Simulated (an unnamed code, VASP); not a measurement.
## One calculation of NaTlTe2, two programs

File POSCAR:

```
NaTlTe2
1.0
    4.5877756746      0.0000000000      0.0000000000
    0.0000000000      4.5877756746      0.0000000000
    0.0000000000      0.0000000000      7.3479519832
Na Te Tl
1 2 1
Direct
    0.0000000000      0.0000000000      0.0000000000
    0.0000000000      0.5000000000      0.2685705920
    0.5000000000      0.0000000000      0.7314294080
    0.5000000000      0.5000000000      0.5000000000
```

INCAR.step1

```
ALGO     = Normal         # electronic algorithm
EDIFF    = 1E-4           # SCF threshold, eV
ENCUT    = 520            # plane-wave cutoff, eV
GGA      = PE             # functional
ISMEAR   = -1             # smearing method
LASPH    = True           # aspherical terms in the spheres
LCHARG   = False          # write CHGCAR
LREAL    = False          # projectors in reciprocal space
LWAVE    = True           # write WAVECAR
NBANDS   = 24             # bands
NELM     = 60             # most SCF steps
PREC     = Accurate       # precision mode
SIGMA    = 0.02           # smearing width, eV
```

File INCAR.step2:

```
ALGO     = Normal         # electronic algorithm
EDIFF    = 1E-6           # SCF threshold, eV
ENCUT    = 520            # plane-wave cutoff, eV
ISIF     = 2              # what is computed and relaxed
ISMEAR   = -1             # smearing method
ISTART   = 1            
LASPH    = True           # aspherical terms in the spheres
LCHARG   = False          # write CHGCAR
LMIXTAU  = True         
LREAL    = False          # projectors in reciprocal space
LWAVE    = False          # write WAVECAR
METAGGA  = R2SCAN         # meta-GGA
NBANDS   = 24             # bands
NELM     = 60             # most SCF steps
PREC     = Accurate       # precision mode
SIGMA    = 0.02           # smearing width, eV
```

KPOINTS

```
k-points
0
Gamma
  4 4 4
```

Input for the unnamed code:

```yaml
crystal:
  lattice:
    - [4.5877756746, 0.0, 0.0]
    - [0.0, 4.5877756746, 0.0]
    - [0.0, 0.0, 7.3479519832]
  atoms:
    - { symbol: Na, position: [0.0, 0.0, 0.0] }
    - { symbol: Te, position: [0.0, 0.5, 0.268570592] }
    - { symbol: Tl, position: [0.5, 0.5, 0.5] }
    - { symbol: Te, position: [0.5, 0.0, 0.731429408] }
kpoints:
  mp_grid: { grid: [4, 4, 4] }
hamiltonian:
  xc: r2scan
scf:
  occupations: { method: fermi_dirac, width: 0.02 }
  n_extra_bands: 5
output:
  forces: true
  stress: true
  eigenvalues: true
```

Alike in both runs: task single point; functional r2SCAN; k mesh 4 × 4 × 4; occupations fermi-dirac, width 0.02 eV; no spin polarisation.

|  | VASP | unnamed code |
| --- | --- | --- |
| version | VASP 6.6.1 | unnamed code |
| potentials or method | VASP PAW PBE potentials, release 64 (Na_pv, Te, Tl_d) | plane waves, PAW |
| plane-wave cutoff (eV) | 520 | 500 |
| valence electrons in the cell | 32 | 54 |

```csv
,VASP,unnamed code,unnamed code less VASP
pressure (GPa),0.9,0.9,+0.03
rms of the force components (eV/Å),0.050,0.046,-0.0041
```

VASP's potentials were made for PBE, not for r2SCAN. The functional is the same, so the differences come from potentials, cutoffs and numerics. VASP's potentials hold 32 valence electrons a cell and the unnamed code's 54, so a difference there can come from the potentials and not from the codes.

Neither program's run includes spin-orbit coupling.

How long it took:

|  | unnamed code | VASP |
| --- | --- | --- |
| wall time | 7 s | not given |
| run on | 2 threads | 1 core |
| processor | Arm Neoverse V2 | virtual AMD Turin |
| launch command | `dft run input.yaml --threads 2 --pin off --max-ram 2764MiB --backend cpu --events-out ev --progress --plain --runs-dir out` | `mpirun -np 1 vasp_std > vasp.out` |

Each run was timed once on a shared host, so it is rough. A time includes anything else that the run computed. The unnamed code was a development build. These times show the scale of the cost.
